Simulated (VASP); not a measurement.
# BaTiO3 (Pm-3m) in VASP: further runs

The runs below take BaTiO3 through single point, relaxation of cell and atoms, with PBE.

Program: VASP 6.6.1. These are calculated values, not measurements. Logs are shortened: lines on timing, memory, paths and dates and some standing lists are left out, and cuts for length are marked.

## Step 1: The cell of the first run

The structure is cubic, space group Pm-3m (No. 221). Conventional cell: a = 4.019 Å, b = 4.019 Å, c = 4.019 Å, α = 90.00°, β = 90.00°, γ = 90.00°. Ba (site symmetry m-3m) has 12 O at 2.84 Å and 8 Ti at 3.48 Å within 3.7 Å. Ti (site symmetry m-3m) has 6 O at 2.01 Å within 2.7 Å. Within 2.7 Å of O (site symmetry 4/mmm) lie 2 Ti at 2.01 Å.

## Step 2: Single point, PBE

File INCAR:

```
PREC = Accurate
ENCUT = 600
EDIFF = 1E-6
ISMEAR = 0
SIGMA = 0.02
LREAL = F
LASPH = T
NELM = 120
ALGO = Normal
ISIF = 2
LWAVE = F
LCHARG = F
GGA = PE
NBANDS = 28
GGA_COMPAT = F
```

File KPOINTS:

```
regular mesh
0
Gamma
  8 8 8
```

File POSCAR:

```
BaTiO3
1.0
    4.0193930437      0.0000000000      0.0000000000
    0.0000000000      4.0193930437      0.0000000000
    0.0000000000      0.0000000000      4.0193930437
Ba Ti O
1 1 3
Direct
    0.5000000000      0.5000000000      0.5000000000
    0.0000000000      0.0000000000      0.0000000000
    0.5000000000      0.0000000000      0.0000000000
    0.0000000000      0.5000000000      0.0000000000
    0.0000000000      0.0000000000      0.5000000000
```

Potentials or basis: VASP PAW PBE potentials, release 64 (Ba_sv, Ti_sv, O).

On the command line:

```bash
cat potpaw_PBE.64/Ba_sv/POTCAR potpaw_PBE.64/Ti_sv/POTCAR potpaw_PBE.64/O/POTCAR > POTCAR
mpirun -np 1 vasp_std > vasp.out
```

OUTCAR:

```text
PREC = Accurate
   ENCUT = 600
   EDIFF = 1E-6
   ISMEAR = 0
   LREAL = F
   LASPH = T
   NELM = 120
   ISIF = 2
   GGA = PE

 ion  position               nearest neighbor table
   1  0.500  0.500  0.500-   3 2.84   4 2.84   5 2.84   3 2.84   4 2.84   3 2.84   5 2.84   3 2.84
                             4 2.84   5 2.84   4 2.84   5 2.84   2 3.48   2 3.48   2 3.48   2 3.48
   2  0.000  0.000  0.000-   3 2.01   4 2.01   5 2.01   5 2.01   4 2.01   3 2.01   1 3.48   1 3.48
                             1 3.48   1 3.48   1 3.48   1 3.48   1 3.48   1 3.48
   3  0.500  0.000  0.000-   2 2.01   2 2.01   1 2.84   1 2.84   1 2.84   1 2.84
   4  0.000  0.500  0.000-   2 2.01   2 2.01   1 2.84   1 2.84   1 2.84   1 2.84
   5  0.000  0.000  0.500-   2 2.01   2 2.01   1 2.84   1 2.84   1 2.84   1 2.84

  LATTYP: Found a simple cubic cell.
 ALAT       =     4.0193930437

  Lattice vectors:

 A1 = (   4.0193930437,   0.0000000000,   0.0000000000)
 A2 = (   0.0000000000,   4.0193930437,   0.0000000000)
 A3 = (   0.0000000000,   0.0000000000,   4.0193930437)

Analysis of symmetry for initial positions (statically):
=====================================================================
 Subroutine PRICEL returns:
 Original cell was already a primitive cell.

 Routine SETGRP: Setting up the symmetry group for a
 simple cubic supercell.

 Subroutine GETGRP returns: Found 48 space group operations
 (whereof 48 operations were pure point group operations)
 out of a pool of 48 trial point group operations.

The static configuration has the point symmetry O_h .

Analysis of symmetry for dynamics (positions and initial velocities):
=====================================================================
 Subroutine PRICEL returns:
 Original cell was already a primitive cell.

 Routine SETGRP: Setting up the symmetry group for a
 simple cubic supercell.

 Subroutine GETGRP returns: Found 48 space group operations
 (whereof 48 operations were pure point group operations)
 out of a pool of 48 trial point group operations.

The dynamic configuration has the point symmetry O_h .

 Subroutine INISYM returns: Found 48 space group operations
 (whereof 48 operations are pure point group operations),
 and found     1 'primitive' translations

----------------------------------------------------------------------------------------

                                     Primitive cell

  volume of cell :      64.9354

  direct lattice vectors                    reciprocal lattice vectors
     4.019393044  0.000000000  0.000000000     0.248793783  0.000000000  0.000000000
     0.000000000  4.019393044  0.000000000     0.000000000  0.248793783  0.000000000
     0.000000000  0.000000000  4.019393044     0.000000000  0.000000000  0.248793783

  length of vectors
     4.019393044  4.019393044  4.019393044     0.248793783  0.248793783  0.248793783

  position of ions in fractional coordinates (direct lattice)
     0.500000000  0.500000000  0.500000000
     0.000000000  0.000000000  0.000000000
     0.500000000  0.000000000  0.000000000
     0.000000000  0.500000000  0.000000000
     0.000000000  0.000000000  0.500000000

  ion indices of the primitive-cell ions
   primitive index   ion index
                 1           1
                 2           2
                 3           3
                 4           4
                 5           5

----------------------------------------------------------------------------------------

 KPOINTS: regular mesh

Automatic generation of k-mesh.
 Grid dimensions read from file:
 generate k-points for:    8    8    8

 Generating k-lattice:

  Cartesian coordinates                     Fractional coordinates (reciprocal lattice)
     0.031099223  0.000000000  0.000000000     0.125000000  0.000000000  0.000000000
     0.000000000  0.031099223  0.000000000     0.000000000  0.125000000  0.000000000
     0.000000000  0.000000000  0.031099223     0.000000000  0.000000000  0.125000000

  Length of vectors
     0.031099223  0.031099223  0.031099223

  Shift w.r.t. Gamma in fractional coordinates (k-lattice)
     0.000000000  0.000000000  0.000000000

 Subroutine IBZKPT returns following result:
 ===========================================

 Found     35 irreducible k-points:

 Following reciprocal coordinates:
            Coordinates               Weight
  0.000000  0.000000  0.000000      1.000000
  0.125000  0.000000  0.000000      6.000000
  0.250000  0.000000  0.000000      6.000000
  0.375000  0.000000  0.000000      6.000000
  0.500000  0.000000  0.000000      3.000000
  0.125000  0.125000  0.000000     12.000000
[... 16 lines left out ...]
  0.375000  0.375000  0.125000     24.000000
  0.500000  0.375000  0.125000     24.000000
 [... further k-points ...]
   k-points           NKPTS =     35   k-points in BZ     NKDIM =     35   number of bands    NBANDS=     28
   number of dos      NEDOS =    301   number of ions     NIONS =      5
   total plane-waves  NPLWV =  32768
   dimension x,y,z NGX =    32 NGY =   32 NGZ =   32
   dimension x,y,z NGXF=    64 NGYF=   64 NGZF=   64
   ions per type =               1   1   3
   NGX,Y,Z   is equivalent  to a cutoff of  13.24, 13.24, 13.24 a.u.
   NGXF,Y,Z  is equivalent  to a cutoff of  26.47, 26.47, 26.47 a.u.
 SYSTEM =  unknown system
   PREC   = accura    normal or accurate (medium, high low for compatibility)
   ISTART =      0    job   : 0-new  1-cont  2-samecut
   ICHARG =      2    charge: 1-file 2-atom 10-const
   ISPIN  =      1    spin polarized calculation?
   LNONCOLLINEAR =      F non collinear calculations
   LSORBIT =      F    spin-orbit coupling
   LASPH  =      T    aspherical Exc in radial PAW
   ENCUT  =  600.0 eV  44.10 Ry    6.64 a.u.   8.03  8.03  8.03*2*pi/ulx,y,z
   NELM   =    120;   NELMIN=  2; NELMDL= -5     # of ELM steps
   EDIFF  = 0.1E-05   stopping-criterion for ELM
   LREAL  =      F    real-space projection
   EDIFFG = 0.1E-04   stopping-criterion for IOM
   NSW    =      0    number of steps for IOM
   IBRION =     -1    ionic relax: 0-MD 1-quasi-New 2-CG
   NFREE  =      0    steps in history (QN), initial steepest desc. (CG)
   ISIF   =      2    stress and relaxation
   ISYM   =      2    0-nonsym 1-usesym 2-fastsym
   POTIM  = 0.5000    time-step for ionic-motion
   TEBEG  =    0.0;   TEEND  =   0.0 temperature during run
   PSTRESS=    0.0 pullay stress
   NELECT =      40.0000    total number of electrons
   NUPDOWN=      -1.0000    fix difference up-down
   EMIN   =  10.00;   EMAX   =-10.00  energy-range for DOS
   EFERMI =   0.00;   METHOD = LEGACY
   ISMEAR =     0;   SIGMA  =   0.02  broadening in eV -4-tet -1-fermi 0-gaus
   EFERMI_NEDOS =   21; number of points for ismear=-14 and -15
   IALGO  =     38    algorithm
   IMIX   =      4    mixing-type and parameters
     AMIX     =   0.40;   BMIX     =  1.00
     AMIX_MAG =   1.60;   BMIX_MAG =  1.00
  volume/ion in A,a.u.               =      12.99        87.64
  Fermi-wavevector in a.u.,A,eV,Ry     =   1.392946  2.632287 26.399373  1.940299
  Thomas-Fermi vector in A             =   2.516640
   LORBIT       =      0    0 simple, 1 ext, 2 COOP (PROOUT), +10 PAW based schemes
   GGA     = PE    functional components
   LHFCALC =     F    Hartree Fock is set to
   AEXX    =    0.0000 exact exchange contribution
   IVDW    =     0    specifies the selected vdW correction
   LEPSILON=     F    determine dielectric tensor
   LRPA    =     F    only Hartree local field effects (RPA)
 non-spin polarized calculation
 Gauss-broadening in eV      SIGMA  =   0.02
  energy-cutoff  :      600.00
  volume of cell :       64.94
 maximum number of plane-waves:      2216
   NGX = 17   NGY = 17   NGZ = 17

 number of electron      40.0000005 magnetization

 Free energy of the ion-electron system (eV)
  ---------------------------------------------------
  ext. energy  EPLUGINS =         0.00000000
  ---------------------------------------------------
  free energy    TOTEN  =       -39.98846795 eV

  energy without entropy =      -39.98846795  energy(sigma->0) =      -39.98846795

 E-fermi :   3.9802     XC(G=0): -11.1934

 val. band max:        3.7351131496   @ k =   0.5000   0.5000   0.5000
 cond. band min:       5.4565643569   @ k =   0.0000   0.0000   0.0000
 fundamental gap:      1.7214512074
 Fermi energy:         3.9802389077

 k-point     1 :       0.0000    0.0000    0.0000
  band No.  band energies     occupation
      1     -52.9539      2.00000
      2     -29.1585      2.00000
      3     -29.1585      2.00000
      4     -29.1585      2.00000
      5     -21.1066      2.00000
      6     -13.1290      2.00000
[... 20 lines left out ...]
     27       8.7729      0.00000
     28      10.9829      0.00000

 k-point     2 :       0.1250    0.0000    0.0000
  band No.  band energies     occupation
      1     -52.9538      2.00000
      2     -29.1657      2.00000
      3     -29.1582      2.00000
      4     -29.1582      2.00000
      5     -21.0906      2.00000
      6     -13.1345      2.00000
[... 20 lines left out ...]
     27       9.0762      0.00000
     28      11.3554      0.00000

 k-point     3 :       0.2500    0.0000    0.0000
  band No.  band energies     occupation
      1     -52.9534      2.00000
      2     -29.1831      2.00000
      3     -29.1576      2.00000
      4     -29.1576      2.00000
      5     -21.0516      2.00000
      6     -13.1912      2.00000
[... 20 lines left out ...]
     27       9.8739      0.00000
     28      12.0464      0.00000

 k-point     4 :       0.3750    0.0000    0.0000
  band No.  band energies     occupation
      1     -52.9531      2.00000
      2     -29.2003      2.00000
      3     -29.1569      2.00000
      4     -29.1569      2.00000
      5     -21.0117      2.00000
      6     -13.2878      2.00000
[... 20 lines left out ...]
     27      10.8131      0.00000
     28      11.9309      0.00000

 k-point     5 :       0.5000    0.0000    0.0000
  band No.  band energies     occupation
      1     -52.9530      2.00000
      2     -29.2074      2.00000
      3     -29.1566      2.00000
      4     -29.1566      2.00000
      5     -20.9950      2.00000
      6     -13.3341      2.00000
[... 20 lines left out ...]
     27      11.2652      0.00000
     28      11.8823      0.00000

 k-point     6 :       0.1250    0.1250    0.0000
  band No.  band energies     occupation
      1     -52.9536      2.00000
      2     -29.1656      2.00000
      3     -29.1652      2.00000
      4     -29.1580      2.00000
      5     -21.0754      2.00000
      6     -13.1269      2.00000
[... 463 lines left out ...]
      5     -20.9626      2.00000
      6     -13.0051      2.00000
[... 20 lines left out ...]
     27      11.7617      0.00000
     28      12.2116      0.00000

 k-point    22 :       0.5000    0.2500    0.1250
  band No.  band energies     occupation
      1     -52.9524      2.00000
      2     -29.2055      2.00000
      3     -29.1803      2.00000
      4     -29.1628      2.00000
      5     -20.9493      2.00000
      6     -13.0095      2.00000
[... 20 lines left out ...]
     27      12.0179      0.00000
     28      12.1706      0.00000

 k-point    23 :       0.3750    0.3750    0.1250
  band No.  band energies     occupation
      1     -52.9522      2.00000
      2     -29.1977      2.00000
      3     -29.1973      2.00000
      4     -29.1624      2.00000
      5     -20.9354      2.00000
      6     -12.8535      2.00000
[... 20 lines left out ...]
     27      11.9220      0.00000
     28      12.5414      0.00000

 k-point    24 :       0.5000    0.3750    0.1250
  band No.  band energies     occupation
      1     -52.9521      2.00000
      2     -29.2044      2.00000
      3     -29.1971      2.00000
      4     -29.1621      2.00000
      5     -20.9240      2.00000
      6     -12.7981      2.00000
[... 20 lines left out ...]
     27      11.8661      0.00000
     28      12.6600      0.00000

 [... further k-points ...]
[... 5 lines left out ...]
  --------------------------------------------------------------------------------------
  -------------------------------------------------------------------------------------
  Total        0.6157695      0.6157695      0.6157695     -0.0000000      0.0000000     -0.0000000
  in kB       15.1931324     15.1931324     15.1931324     -0.0000000      0.0000000     -0.0000000
  external PRESSURE =      15.1931324 kB  Pullay stress =       0.0000000 kB

 VOLUME and BASIS-vectors are now :
 -----------------------------------------------------------------------------
  energy-cutoff  :      600.00
  volume of cell :       64.94
      direct lattice vectors                 reciprocal lattice vectors
     4.019393044  0.000000000  0.000000000     0.248793783  0.000000000  0.000000000
     0.000000000  4.019393044  0.000000000     0.000000000  0.248793783  0.000000000
     0.000000000  0.000000000  4.019393044     0.000000000  0.000000000  0.248793783

 POSITION                                       TOTAL-FORCE (eV/Angst)
 -----------------------------------------------------------------------------------
      2.00970      2.00970      2.00970         0.000000      0.000000      0.000000
      0.00000      0.00000      0.00000         0.000000      0.000000      0.000000
      2.00970      0.00000      0.00000         0.000000      0.000000      0.000000
      0.00000      2.00970      0.00000         0.000000      0.000000      0.000000
      0.00000      0.00000      2.00970         0.000000      0.000000      0.000000
 -----------------------------------------------------------------------------------
    total drift:                                0.000000      0.000000     -0.000000

  FREE ENERGIE OF THE ION-ELECTRON SYSTEM (eV)
  ---------------------------------------------------
  free  energy   TOTEN  =       -39.9884679508 eV

  energy  without entropy=      -39.9884679508  energy(sigma->0) =      -39.98846795
```

It took 45 s on 1 thread of Intel Xeon 8481C, shared host; peak memory 0.23 GiB.

What came out:

```yaml
Free_energy: -39.9885 eV
Pressure: 1.5 GPa
Band_gap_on_the_k_mesh: 1.72 eV (least direct gap 1.88 eV)
```

Levels at points of the mesh, in eV from the valence-band top:
```
           k point  band 18  band 19  band 20  band 21  band 22  band 23
(0.00, 0.00, 0.00)    -0.16    -0.16    -0.16     1.72     1.72     1.72
(0.50, 0.00, 0.00)    -1.81    -0.72    -0.72     1.87     3.42     3.42
(0.50, 0.50, 0.00)    -0.88    -0.88    -0.09     3.43     3.43     3.84
(0.50, 0.50, 0.50)     0.00     0.00     0.00     4.08     4.08     4.08
```

Caveat: spin-orbit coupling is left out, which moves the levels of the heavy elements. A k mesh can miss the band edges.

## Step 3: Single point, PBE

File INCAR:

```
SYSTEM = BaTiO3
PREC = Accurate
ENCUT = 600
EDIFF = 1E-6
ISMEAR = 0
SIGMA = 0.02
LREAL = .False.
LASPH = .True.
NELM = 120
ALGO = Normal
ISIF = 2
LWAVE = .False.
LCHARG = .False.
GGA = PE
NBANDS = 28
GGA_COMPAT = .False.
```

File KPOINTS:

```
regular mesh
0
Gamma
  8 8 8
  0 0 0
```

POSCAR is that of step 2.

Potentials or basis: VASP PAW PBE potentials, release 64 (Ba_sv, Ti_sv, O).

On the command line:

```bash
cat potpaw_PBE.64/Ba_sv/POTCAR potpaw_PBE.64/Ti_sv/POTCAR potpaw_PBE.64/O/POTCAR > POTCAR
mpirun -np 1 vasp_std > vasp.out
```

OUTCAR:

```text
SYSTEM = BaTiO3
   PREC = Accurate
   ENCUT = 600
   EDIFF = 1E-6
   ISMEAR = 0
   LREAL = .False.
   LASPH = .True.
   NELM = 120
   ISIF = 2
   GGA = PE

 ion  position               nearest neighbor table
   1  0.500  0.500  0.500-   3 2.84   4 2.84   5 2.84   3 2.84   4 2.84   3 2.84   5 2.84   3 2.84
                             4 2.84   5 2.84   4 2.84   5 2.84   2 3.48   2 3.48   2 3.48   2 3.48
   2  0.000  0.000  0.000-   3 2.01   4 2.01   5 2.01   5 2.01   4 2.01   3 2.01   1 3.48   1 3.48
                             1 3.48   1 3.48   1 3.48   1 3.48   1 3.48   1 3.48
[... 951 lines left out ...]
  -------------------------------------------------------------------------------------
  Total        0.6157695      0.6157695      0.6157695     -0.0000000      0.0000000     -0.0000000
  in kB       15.1931324     15.1931324     15.1931324     -0.0000000      0.0000000     -0.0000000
  external PRESSURE =      15.1931324 kB  Pullay stress =       0.0000000 kB

 VOLUME and BASIS-vectors are now :
 -----------------------------------------------------------------------------
  energy-cutoff  :      600.00
  volume of cell :       64.94
      direct lattice vectors                 reciprocal lattice vectors
     4.019393044  0.000000000  0.000000000     0.248793783  0.000000000  0.000000000
     0.000000000  4.019393044  0.000000000     0.000000000  0.248793783  0.000000000
     0.000000000  0.000000000  4.019393044     0.000000000  0.000000000  0.248793783

 POSITION                                       TOTAL-FORCE (eV/Angst)
 -----------------------------------------------------------------------------------
      2.00970      2.00970      2.00970         0.000000      0.000000      0.000000
      0.00000      0.00000      0.00000         0.000000      0.000000      0.000000
      2.00970      0.00000      0.00000         0.000000      0.000000      0.000000
      0.00000      2.00970      0.00000         0.000000      0.000000      0.000000
      0.00000      0.00000      2.00970         0.000000      0.000000      0.000000
 -----------------------------------------------------------------------------------
    total drift:                                0.000000      0.000000     -0.000000

  FREE ENERGIE OF THE ION-ELECTRON SYSTEM (eV)
  ---------------------------------------------------
  free  energy   TOTEN  =       -39.9884679508 eV

  energy  without entropy=      -39.9884679508  energy(sigma->0) =      -39.98846795
```

OSZICAR:

```text
N       E                     dE             d eps       ncg     rms          rms(c)
DAV:   1     0.456883049100E+03    0.45688E+03   -0.22154E+04  1960   0.168E+03
DAV:   2    -0.277382186775E+01   -0.45966E+03   -0.43679E+03  2208   0.438E+02
DAV:   3    -0.485051177686E+02   -0.45731E+02   -0.45226E+02  2264   0.141E+02
DAV:   4    -0.510103830521E+02   -0.25053E+01   -0.24997E+01  3104   0.295E+01
DAV:   5    -0.510509977074E+02   -0.40615E-01   -0.40598E-01  2444   0.363E+00    0.226E+01
DAV:   6    -0.401914424075E+02    0.10860E+02   -0.58604E+01  2800   0.655E+01    0.986E+00
DAV:   7    -0.401660236202E+02    0.25419E-01   -0.10420E+01  2620   0.230E+01    0.648E+00
DAV:   8    -0.399843364006E+02    0.18169E+00   -0.62589E-01  2416   0.697E+00    0.341E+00
DAV:   9    -0.400190004208E+02   -0.34664E-01   -0.36694E-01  2760   0.513E+00    0.161E+00
DAV:  10    -0.399923877349E+02    0.26613E-01   -0.17126E-01  2260   0.427E+00    0.539E-01
DAV:  11    -0.399885107744E+02    0.38770E-02   -0.18504E-02  2600   0.887E-01    0.147E-01
DAV:  12    -0.399887881029E+02   -0.27733E-03   -0.24859E-03  2464   0.463E-01    0.156E-01
DAV:  13    -0.399884651937E+02    0.32291E-03   -0.10128E-03  2424   0.331E-01    0.211E-02
DAV:  14    -0.399884671991E+02   -0.20055E-05   -0.33187E-05  2464   0.396E-02    0.913E-03
DAV:  15    -0.399884679508E+02   -0.75165E-06   -0.41156E-06  2228   0.154E-02
   1 F= -.39988468E+02 E0= -.39988468E+02  d E =-.382004E-69
```

stdout:

```text
POSCAR found type information on POSCAR BaTiO
 POSCAR found :  3 types and       5 ions
 scaLAPACK will be used
 LDA part: xc-table for (Slater+PW92), standard interpolation
 POSCAR, INCAR and KPOINTS ok, starting setup
 FFT: planning ... GRIDC
 FFT: planning ... GRID_SOFT
 FFT: planning ... GRID
 WAVECAR not read
 entering main loop
```

It took 48 s on 1 thread of Intel Xeon 8481C, shared host; peak memory 0.23 GiB.

What came out:

| Quantity | Value |
| --- | --- |
| Free energy | -39.9885 eV |
| Pressure | 1.5 GPa |
| Band gap on the k mesh | 1.72 eV (least direct gap 1.88 eV) |

Caveat: spin-orbit coupling is left out, which moves the levels of the heavy elements. A k mesh can miss the band edges.

[end of part 1 of 2]
